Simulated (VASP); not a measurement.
# BAs (Fd-3m) in VASP: a series of runs, part 2 of 2

VASP 6.6.1. The steps go on from the part before.

### Step 3. Single point, PBE

This run uses another cell than the first one, of 14.52 Å³/atom.

INCAR reads:

```
SYSTEM = BAs
PREC = Accurate
ENCUT = 520
EDIFF = 1E-6
ISMEAR = 0
SIGMA = 0.1
LREAL = .False.
LASPH = .True.
NELM = 100
ALGO = Normal
ISIF = 2
LWAVE = .False.
LCHARG = .True.
GGA = PE
LELF = .True.
LVHAR = .True.
NBANDS = 16
```

KPOINTS reads:

```
Automatic mesh
0
Gamma
  6 6 6
  0 0 0
```

POSCAR reads:

```
BAs
1.0
    0.0000000000      3.0737696081      3.0737696081
    3.0737696081      0.0000000000      3.0737696081
    3.0737696081      3.0737696081      0.0000000000
B As
2 2
Direct
    0.5000000000      0.5000000000      0.5000000000
    0.7500000000      0.7500000000      0.7500000000
    0.0000000000      0.0000000000      0.0000000000
    0.2500000000      0.2500000000      0.2500000000
```

Potentials or basis: VASP PAW PBE potentials, release 64 (B, As).

Command:

```bash
$ cat potpaw_PBE.64/B/POTCAR potpaw_PBE.64/As/POTCAR > POTCAR
$ mpirun -np 1 vasp_std > vasp.out
```

OUTCAR:

```text
SYSTEM = BAs
   PREC = Accurate
   ENCUT = 520
   EDIFF = 1E-6
   ISMEAR = 0
   LREAL = .False.
   LASPH = .True.
   NELM = 100
   ISIF = 2
   GGA = PE

 ion  position               nearest neighbor table
   1  0.500  0.500  0.500-
   2  0.750  0.750  0.750-
   3  0.000  0.000  0.000-   4 2.66   4 2.66   4 2.66   4 2.66
   4  0.250  0.250  0.250-   3 2.66   3 2.66   3 2.66   3 2.66

  LATTYP: Found a face centered cubic cell.
 ALAT       =     6.1475392162

  Lattice vectors:

 A1 = (   0.0000000000,   3.0737696081,   3.0737696081)
 A2 = (   3.0737696081,   0.0000000000,   3.0737696081)
 A3 = (   3.0737696081,   3.0737696081,   0.0000000000)

Analysis of symmetry for initial positions (statically):
=====================================================================
 Subroutine PRICEL returns:
 Original cell was already a primitive cell.

 Routine SETGRP: Setting up the symmetry group for a
 face centered cubic supercell.

 Subroutine GETGRP returns: Found 48 space group operations
 (whereof 24 operations were pure point group operations)
 out of a pool of 48 trial point group operations.

The static configuration has the point symmetry T_d .
 The point group associated with its full space group is O_h .

Analysis of symmetry for dynamics (positions and initial velocities):
=====================================================================
 Subroutine PRICEL returns:
 Original cell was already a primitive cell.

 Routine SETGRP: Setting up the symmetry group for a
 face centered cubic supercell.

 Subroutine GETGRP returns: Found 48 space group operations
 (whereof 24 operations were pure point group operations)
 out of a pool of 48 trial point group operations.

The dynamic configuration has the point symmetry T_d .
 The point group associated with its full space group is O_h .

 Subroutine INISYM returns: Found 48 space group operations
 (whereof 24 operations are pure point group operations),
[... 110 lines left out ...]
     AMIX     =   0.40;   BMIX     =  1.00
     AMIX_MAG =   1.60;   BMIX_MAG =  1.00
  volume/ion in A,a.u.               =      14.52        97.99
  Fermi-wavevector in a.u.,A,eV,Ry     =   1.065206  2.012947 15.438032  1.134663
  Thomas-Fermi vector in A             =   2.200750
   LORBIT       =      0    0 simple, 1 ext, 2 COOP (PROOUT), +10 PAW based schemes
   GGA     = PE    functional components
   LHFCALC =     F    Hartree Fock is set to
   AEXX    =    0.0000 exact exchange contribution
   IVDW    =     0    specifies the selected vdW correction
   LEPSILON=     F    determine dielectric tensor
   LRPA    =     F    only Hartree local field effects (RPA)
 non-spin polarized calculation
 Gauss-broadening in eV      SIGMA  =   0.10
  energy-cutoff  :      520.00
  volume of cell :       58.08
 maximum number of plane-waves:      1588
   NGX = 17   NGY = 17   NGZ = 17

 number of electron      15.9999998 magnetization

 Free energy of the ion-electron system (eV)
  ---------------------------------------------------
  ext. energy  EPLUGINS =         0.00000000
  ---------------------------------------------------
  free energy    TOTEN  =       -15.90662656 eV

  energy without entropy =      -15.89199169  energy(sigma->0) =      -15.89930913

 E-fermi :   5.5596     XC(G=0): -10.8254

 val. band max:        5.5355494956   @ k =   0.3333   0.1667   0.0000
 cond. band min:       5.5753866170   @ k =   0.1667   0.0000   0.0000
 fundamental gap:      0.0398371215
 Fermi energy:         5.5595935944

 k-point     1 :       0.0000    0.0000    0.0000
  band No.  band energies     occupation
      1      -9.1531      2.00000
      2      -1.0365      2.00000
      3       1.1909      2.00000
      4       3.0035      2.00000
      5       3.0035      2.00000
      6       3.0035      2.00000
[... 281 lines left out ...]
      3      -1.9986      2.00000
      4      -1.9986      2.00000
      5       2.0745      2.00000
      6       2.0745      2.00000
[... 8 lines left out ...]
     15      11.6416      0.00000
     16      11.6416      0.00000

------------------------ aborting loop because EDIFF is reached ----------------------------------------

  FORCE on cell =-STRESS in cart. coord.  units (eV):
  Direction    XX          YY          ZZ          XY          YZ          ZX
  --------------------------------------------------------------------------------------
  -------------------------------------------------------------------------------------
  Total       -1.9321656     -1.9321656     -1.9321656      0.0000000     -0.0000000      0.0000000
  in kB      -53.2980097    -53.2980097    -53.2980097      0.0000000     -0.0000000      0.0000000
  external PRESSURE =     -53.2980097 kB  Pullay stress =       0.0000000 kB

 VOLUME and BASIS-vectors are now :
 -----------------------------------------------------------------------------
  energy-cutoff  :      520.00
  volume of cell :       58.08
      direct lattice vectors                 reciprocal lattice vectors
     0.000000000  3.073769608  3.073769608    -0.162666713  0.162666713  0.162666713
     3.073769608  0.000000000  3.073769608     0.162666713 -0.162666713  0.162666713
     3.073769608  3.073769608  0.000000000     0.162666713  0.162666713 -0.162666713

 POSITION                                       TOTAL-FORCE (eV/Angst)
 -----------------------------------------------------------------------------------
      3.07377      3.07377      3.07377         0.000000      0.000000     -0.000000
      4.61065      4.61065      4.61065         0.000000      0.000000      0.000000
      0.00000      0.00000      0.00000        -0.000000     -0.000000     -0.000000
      1.53688      1.53688      1.53688         0.000000      0.000000      0.000000
 -----------------------------------------------------------------------------------
    total drift:                                0.000000     -0.000000      0.000000

  FREE ENERGIE OF THE ION-ELECTRON SYSTEM (eV)
  ---------------------------------------------------
  free  energy   TOTEN  =       -15.9066265644 eV

  energy  without entropy=      -15.8919916895  energy(sigma->0) =      -15.89930913
```

OSZICAR:

```text
N       E                     dE             d eps       ncg     rms          rms(c)
DAV:   1     0.294075532098E+02    0.29408E+02   -0.65673E+03   512   0.864E+02
DAV:   2    -0.144657582665E+02   -0.43873E+02   -0.39756E+02   712   0.130E+02
DAV:   3    -0.160205063195E+02   -0.15547E+01   -0.15336E+01   568   0.226E+01
DAV:   4    -0.160259202698E+02   -0.54140E-02   -0.54128E-02   624   0.154E+00
DAV:   5    -0.160259370293E+02   -0.16759E-04   -0.16758E-04   552   0.765E-02    0.376E+00
DAV:   6    -0.159076428142E+02    0.11829E+00   -0.16309E-01   544   0.243E+00    0.218E+00
DAV:   7    -0.159071820828E+02    0.46073E-03   -0.46303E-02   552   0.116E+00    0.110E+00
DAV:   8    -0.159067014566E+02    0.48063E-03   -0.33641E-03   552   0.390E-01    0.969E-02
DAV:   9    -0.159066215036E+02    0.79953E-04   -0.34678E-04   640   0.125E-01    0.341E-02
DAV:  10    -0.159066265919E+02   -0.50882E-05   -0.58453E-05   528   0.518E-02    0.515E-03
DAV:  11    -0.159066265644E+02    0.27413E-07   -0.15275E-06   400   0.873E-03
   1 F= -.15906627E+02 E0= -.15899309E+02  d E =-.146349E-01
```

stdout:

```text
POSCAR found type information on POSCAR B As
 POSCAR found :  2 types and       4 ions
 scaLAPACK will be used
 LDA part: xc-table for (Slater+PW92), standard interpolation
 POSCAR, INCAR and KPOINTS ok, starting setup
 FFT: planning ... GRIDC
 FFT: planning ... GRID_SOFT
 FFT: planning ... GRID
 WAVECAR not read
 entering main loop
```

It took 8.2 s on 1 thread of AMD EPYC 9R45 (Zen 5), shared host; peak memory 0.15 GiB.

What came out:

| Quantity | Value |
| --- | --- |
| Free energy | -15.9066 eV |
| Pressure | -5.3 GPa |
| Band gap on the k mesh | zero (bands 8 and 9 overlap by 4.74 eV) |

Caveat: the cell stands under tension.

### Step 4. Relaxation of cell and atoms, PBE

This run uses another cell than the first one, of 14.52 Å³/atom.

INCAR reads:

```
PREC = Accurate
ENCUT = 600
EDIFF = 1E-6
ISMEAR = 0
SIGMA = 0.1
LREAL = F
LASPH = T
NELM = 100
ALGO = Normal
ISIF = 3
LWAVE = F
LCHARG = F
GGA = PE
IBRION = 2
NSW = 90
EDIFFG = -0.04
```

KPOINTS reads:

```
Automatic mesh
0
Gamma
  6 6 6
```

POSCAR is that of step 3.

Potentials or basis: VASP PAW PBE potentials, release 64 (B, As).

Command:

```bash
$ cat potpaw_PBE.64/B/POTCAR potpaw_PBE.64/As/POTCAR > POTCAR
$ mpirun -np 1 vasp_std > vasp.out
```

OUTCAR:

```text
PREC = Accurate
   ENCUT = 600
   EDIFF = 1E-6
   ISMEAR = 0
   LREAL = F
   LASPH = T
   NELM = 100
   ISIF = 3
   GGA = PE
   IBRION = 2
   NSW = 90
   EDIFFG = -0.04

 ion  position               nearest neighbor table
   1  0.500  0.500  0.500-
   2  0.750  0.750  0.750-
   3  0.000  0.000  0.000-   4 2.66   4 2.66   4 2.66   4 2.66
   4  0.250  0.250  0.250-   3 2.66   3 2.66   3 2.66   3 2.66

  LATTYP: Found a face centered cubic cell.
 ALAT       =     6.1475392162

  Lattice vectors:

 A1 = (   0.0000000000,   3.0737696081,   3.0737696081)
 A2 = (   3.0737696081,   0.0000000000,   3.0737696081)
 A3 = (   3.0737696081,   3.0737696081,   0.0000000000)

Analysis of symmetry for initial positions (statically):
=====================================================================
 Subroutine PRICEL returns:
 Original cell was already a primitive cell.

 Routine SETGRP: Setting up the symmetry group for a
 face centered cubic supercell.

 Subroutine GETGRP returns: Found 48 space group operations
 (whereof 24 operations were pure point group operations)
 out of a pool of 48 trial point group operations.
[... 226 lines left out ...]
      9       4.1427      2.00000
     10       6.1220      1.88811
     11       6.1220      1.88811
     12       6.3882      0.02964
[... 211 lines left out ...]
 k-point    16 :      -0.3333    0.5000    0.1667
  band No.  band energies     occupation
      1      -5.5213      2.00000
      2      -5.5213      2.00000
      3      -1.6969      2.00000
      4      -1.6969      2.00000
      5       2.6505      2.00000
      6       2.6505      2.00000
      7       6.0874      1.96230
      8       6.0874      1.96230
      9       9.5237      0.00000
     10       9.5237      0.00000
     11      10.2401      0.00000
     12      10.2401      0.00000

------------------------ aborting loop because EDIFF is reached ----------------------------------------

  FORCE on cell =-STRESS in cart. coord.  units (eV):
  Direction    XX          YY          ZZ          XY          YZ          ZX
  --------------------------------------------------------------------------------------
  -------------------------------------------------------------------------------------
  Total        0.0760693      0.0760693      0.0760693      0.0000000      0.0000000      0.0000000
  in kB        2.2516616      2.2516616      2.2516616      0.0000000      0.0000000      0.0000000
  external PRESSURE =       2.2516616 kB  Pullay stress =       0.0000000 kB

 VOLUME and BASIS-vectors are now :
 -----------------------------------------------------------------------------
  energy-cutoff  :      600.00
  volume of cell :       54.13
      direct lattice vectors                 reciprocal lattice vectors
     0.000000000  3.002357288  3.002357288    -0.166535809  0.166535809  0.166535809
     3.002357288 -0.000000000  3.002357288     0.166535809 -0.166535809  0.166535809
     3.002357288  3.002357288  0.000000000     0.166535809  0.166535809 -0.166535809

 POSITION                                       TOTAL-FORCE (eV/Angst)
 -----------------------------------------------------------------------------------
      3.00236      3.00236      3.00236        -0.000000      0.000000      0.000000
      4.50354      4.50354      4.50354        -0.000000     -0.000000     -0.000000
      6.00471      3.00236      3.00236        -0.000000     -0.000000     -0.000000
      1.50118      1.50118      1.50118         0.000000      0.000000      0.000000
 -----------------------------------------------------------------------------------
    total drift:                                0.000000      0.000000     -0.000000

  FREE ENERGIE OF THE ION-ELECTRON SYSTEM (eV)
  ---------------------------------------------------
  free  energy   TOTEN  =       -15.9739632075 eV

  energy  without entropy=      -15.9618102893  energy(sigma->0) =      -15.96788675

 reached required accuracy - stopping structural energy minimisation
```

OSZICAR:

```text
N       E                     dE             d eps       ncg     rms          rms(c)
DAV:   1     0.432863881143E+02    0.43286E+02   -0.75322E+03   384   0.131E+03
DAV:   2    -0.125490253828E+02   -0.55835E+02   -0.51092E+02   476   0.172E+02
DAV:   3    -0.159489314501E+02   -0.33999E+01   -0.32612E+01   528   0.373E+01
[... 14 lines left out ...]
DAV:   4    -0.159742064171E+02    0.18848E-02   -0.54435E-03   532   0.516E-01    0.757E-02
DAV:   5    -0.159739687415E+02    0.23768E-03   -0.98877E-04   540   0.215E-01    0.471E-02
DAV:   6    -0.159739739630E+02   -0.52215E-05   -0.11055E-04   432   0.802E-02    0.306E-02
DAV:   7    -0.159739634048E+02    0.10558E-04   -0.20697E-05   552   0.262E-02    0.362E-03
DAV:   8    -0.159739632075E+02    0.19728E-06   -0.23669E-06   336   0.107E-02
   2 F= -.15973963E+02 E0= -.15967887E+02  d E =-.674083E-01
```

Wall time 18 s (1 thread of AMD EPYC 9R45 (Zen 5), shared host); peak memory 0.18 GiB.

What came out:

```
Free energy                           : -15.9740 eV
Relaxed volume                        : 13.53 Å³/atom
Relaxed cell                          : a = 4.246 Å, b = 4.246 Å, c = 4.246 Å, α = 60.00°, β = 60.00°, γ = 60.00°
Space group after relaxing (to 0.1 Å) : Fd-3m (No. 227)
Energy gained by relaxing             : 16.9 meV/atom
Ionic steps                           : 2
Pressure after relaxing               : 0.2 GPa
Band gap on the k mesh                : zero (bands 8 and 9 overlap by 5.10 eV)
```

The path:
| step | energy change (eV) | largest force (eV/Å) | pressure (GPa) | volume (Å³) |
| --- | --- | --- | --- | --- |
| 1 | 0.0000 | 0.0000 | -5.31 | 58.08 |
| 2 | -0.0674 | 0.0000 | 0.23 | 54.13 |

Final structure:
```
CELL_PARAMETERS angstrom
0.00000 3.00236 3.00236
3.00236 0.00000 3.00236
3.00236 3.00236 0.00000
ATOMIC_POSITIONS crystal
B 0.50000 0.50000 0.50000
B 0.75000 0.75000 0.75000
As 0.00000 0.00000 0.00000
As 0.25000 0.25000 0.25000
```

Caveat: the highest band is partly filled, so the run has too few bands.

### Step 5. Overview

```csv
task,cell,cutoff (eV),gap on the mesh (eV),pressure (GPa)
single point,"a = 4.252 Å, angles 60.0°, 4 atoms",520,none,-0.2
single point,"a = 4.347 Å, angles 60.0°, 4 atoms",520,none,-5.3
relaxation of cell and atoms,"relaxed from a = 4.347 Å, angles 60.0°, 4 atoms",600,none,0.2
```

Alike in all rows: level PBE; potentials or basis VASP PAW PBE potentials, release 64 (B, As); no spin polarisation; k mesh 6 × 6 × 6; smearing gaussian 0.1 eV.

Caveats: the cell stands under tension (at least some runs); the highest band is partly filled, so the run has too few bands (at least some runs).

Absolute energies hang on the potentials; compare differences alone.

The gap in the log of VASP goes by the Fermi energy; the results here count the filled bands.